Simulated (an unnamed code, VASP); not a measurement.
## One calculation of CoSi, two programs

Contents of POSCAR:

```
CoSi
1.0
    2.8358838098      0.0000000000      0.0000000000
    0.0000000000      2.8358838098      0.0000000000
    0.0000000000      0.0000000000      2.8358838098
Co Si
1 1
Direct
    0.0000000000      0.0000000000      0.0000000000
    0.5000000000      0.5000000000      0.5000000000
```

Contents of INCAR.step1:

```
PREC     = Accurate       # precision mode
ENCUT    = 520            # plane-wave cutoff, eV
EDIFF    = 1E-5           # SCF threshold, eV
ISMEAR   = -1             # smearing method
SIGMA    = 0.05           # smearing width, eV
LREAL    = False          # projectors in reciprocal space
LASPH    = True           # aspherical terms in the spheres
NELM     = 150            # most SCF steps
ALGO     = Normal         # electronic algorithm
ISIF     = 2              # what is computed and relaxed
LWAVE    = True           # write WAVECAR
LCHARG   = False          # write CHGCAR
ISPIN    = 2              # spin polarisation
MAGMOM   = 2 0            # initial moments
LORBIT   = 11             # projections on sites
LMAXMIX  = 4              # l up to which the mixer works
GGA      = PE             # functional
NBANDS   = 18             # bands
```

The input INCAR.step2:

```
PREC     = Accurate       # precision mode
ENCUT    = 520            # plane-wave cutoff, eV
EDIFF    = 1E-6           # SCF threshold, eV
ISMEAR   = -1             # smearing method
SIGMA    = 0.05           # smearing width, eV
LREAL    = False          # projectors in reciprocal space
LASPH    = True           # aspherical terms in the spheres
NELM     = 150            # most SCF steps
ALGO     = Normal         # electronic algorithm
ISIF     = 2              # what is computed and relaxed
LWAVE    = False          # write WAVECAR
LCHARG   = False          # write CHGCAR
ISPIN    = 2              # spin polarisation
MAGMOM   = 2 0            # initial moments
LORBIT   = 11             # projections on sites
LMAXMIX  = 4              # l up to which the mixer works
GGA      = PE             # functional
LHFCALC  = True           # exact exchange
HFSCREEN = 0.2079         # screening, 1/A
PRECFOCK = Normal       
ISTART   = 1            
NBANDS   = 18             # bands
```

The input KPOINTS:

```
Automatic mesh
0
Gamma
  6 6 6
```

File input:

```
crystal:
  lattice:
    - [2.8358838098, 0.0, 0.0]
    - [0.0, 2.8358838098, 0.0]
    - [0.0, 0.0, 2.8358838098]
  atoms:
    - { symbol: Co, position: [0.0, 0.0, 0.0], spin: 2.0 }
    - { symbol: Si, position: [0.5, 0.5, 0.5] }
hamiltonian:
  xc: hse06
  pseudopotentials: { kind: paw }
magnetization:
  spin_polarized: true
kpoints:
  mp_grid: { grid: [6, 6, 6] }
scf:
  occupations: { method: fermi_dirac, width: 0.05 }
output:
  forces: true
  stress: true
  eigenvalues: true
```

Alike in both runs: task single point; functional HSE06; k mesh 6 × 6 × 6; occupations fermi-dirac, width 0.05 eV; collinear spin.

|  | VASP | unnamed code |
| --- | --- | --- |
| version | VASP 6.6.1 | unnamed code |
| potentials or method | VASP PAW PBE potentials, release 64 (Co, Si) | unnamed-code PAW |
| plane-wave cutoff (eV) | 520 | 420 |
| valence electrons in the cell | 13 | 21 |

VASP gave:

| Quantity | Value |
| --- | --- |
| gap on the k mesh at the Fermi level (eV) | none |
| pressure (GPa) | -15.3 |
| net moment per atom (μB) | 0.48 |
| size of the moment on the site where the two differ most (μB) | 1.09 |

Task: Which values does the unnamed code return?

Result: gap on the k mesh at the Fermi level (eV): none; pressure (GPa): -15.4; net moment per atom (μB): 0.48; size of the moment on the site where the two differ most (μB): 1.15.

Site moments also hang on the region over which each program counts them. A gap of «none» marks a metal or a gap that the smearing closes. With one functional, cell and mesh, what is left measures potentials, basis and numerics. VASP's potentials hold 13 valence electrons a cell and the unnamed code's 21, so a difference there can come from the potentials and not from the codes.

The k mesh is coarse, so the values compare programs but aren't converged. Noted on the unnamed code's run: the magnetic or orbital state may not be the lowest.

Cost of the runs:

- unnamed code: 26 s of wall time on 1 NVIDIA H100 GPU, with 2 threads of an AMD EPYC 7R13 (Zen 3).

Each time is that of a single run on a host shared with other jobs, which can slow it. A run may also have computed things that aren't shown. The unnamed code was a development build. These times show the scale of the cost.
